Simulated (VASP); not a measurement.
# ZnS: single point with PBE

ZnS, a slab with vacuum:

```
Zn S
1.0
     3.60530    0.00000    0.00000
    -1.80265    3.12228    0.00000
     0.00000    0.00000   18.00000
Zn S
1 1
Direct
  0.33333 0.66667 0.50000
  0.66667 0.33333 0.52608
```

* Program: VASP 6.6.1
* Task: single point
* Functional: PBE
* Potentials or basis: VASP PAW PBE potentials, release 64 (Zn, S)
* Cutoff: 400 eV
* k mesh: 6 × 6 × 1
* Occupations: gaussian, width 0.02 eV
* Spin: no spin polarisation

```
Largest force          : 0.185 eV/Å
Band gap on the k mesh : 2.73 eV
```

Forces on the atoms (eV/Å):
```
Zn   0.000  0.000 -0.185
S    0.000  0.000  0.185
```

Levels at points of the mesh, in eV from the valence-band top:
```csv
k point,band 5,band 6,band 7,band 8,band 9,band 10,band 11,band 12,band 13,band 14
"(0.00, 0.00, 0.00)",-6.32,-6.32,-2.89,0.00,0.00,2.73,4.34,5.17,5.54,6.42
"(0.50, 0.00, 0.00)",-6.29,-6.05,-5.19,-1.85,-1.23,3.36,4.51,7.12,7.92,8.75
```

It took 32 s on 1 thread of Intel(R) Xeon(R) Platinum 8259CL CPU @ 2.50GHz (Skylake/Cascade Lake), with other jobs on the host, peak memory 0.24 GiB.
